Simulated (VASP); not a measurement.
ZrH: single point with r2SCAN

ZrH:

```
Zr H
1.0
     3.24279    0.00000    0.00000
     0.00000    3.24279    0.00000
     0.00000    0.00000    4.94800
Zr H
2 2
Direct
  0.00000 0.50000 0.00000
  0.50000 0.00000 0.50000
  0.00000 0.00000 0.75000
  0.00000 0.00000 0.25000
```

```
Program             : VASP 6.6.1
Task                : single point
Functional          : r2SCAN
Potentials or basis : VASP PAW PBE potentials, release 64 (Zr_sv, H)
Cutoff              : 520 eV
k mesh              : 14 × 14 × 10
Occupations         : gaussian, width 0.15 eV
Spin                : no spin polarisation
```

| Property | Result |
| --- | --- |
| Pressure | 0.9 GPa |
| Band gap on the k mesh | zero (bands 13 and 14 overlap by 1.15 eV) |

Stress tensor (GPa, compression positive):
```
0.79 0.00 0.00
0.00 0.79 0.00
0.00 0.00 1.25
```

Levels at points of the mesh, in eV from the Fermi level:
| k point | band 10 | band 11 | band 12 | band 13 | band 14 | band 15 | band 16 | band 17 |
| --- | --- | --- | --- | --- | --- | --- | --- | --- |
| (0.00, 0.00, 0.00) | -3.98 | -3.15 | -3.12 | 0.13 | 0.81 | 0.81 | 2.52 | 3.61 |
| (0.50, 0.00, 0.00) | -5.86 | -2.17 | -0.86 | -0.60 | -0.22 | 1.87 | 2.10 | 2.50 |
| (0.50, 0.50, 0.00) | -4.42 | -3.06 | -3.06 | -2.03 | 2.80 | 4.27 | 4.60 | 4.60 |
| (0.00, 0.00, 0.50) | -7.21 | -1.87 | -1.87 | 0.07 | 0.07 | 1.99 | 1.99 | 2.48 |
| (0.50, 0.00, 0.50) | -4.55 | -2.96 | -0.06 | 0.33 | 0.37 | 0.75 | 1.20 | 4.31 |
| (0.50, 0.50, 0.50) | -5.91 | -2.08 | -2.08 | -0.43 | -0.43 | 1.77 | 1.77 | 5.30 |

Wall time 4.2 min on 1 thread of Intel(R) Xeon(R) 6975P-C (Granite Rapids), on a shared host, peak memory 0.32 GiB.

Caveat: the PAW data sets were made with another functional, which shifts forces and pressure a little.
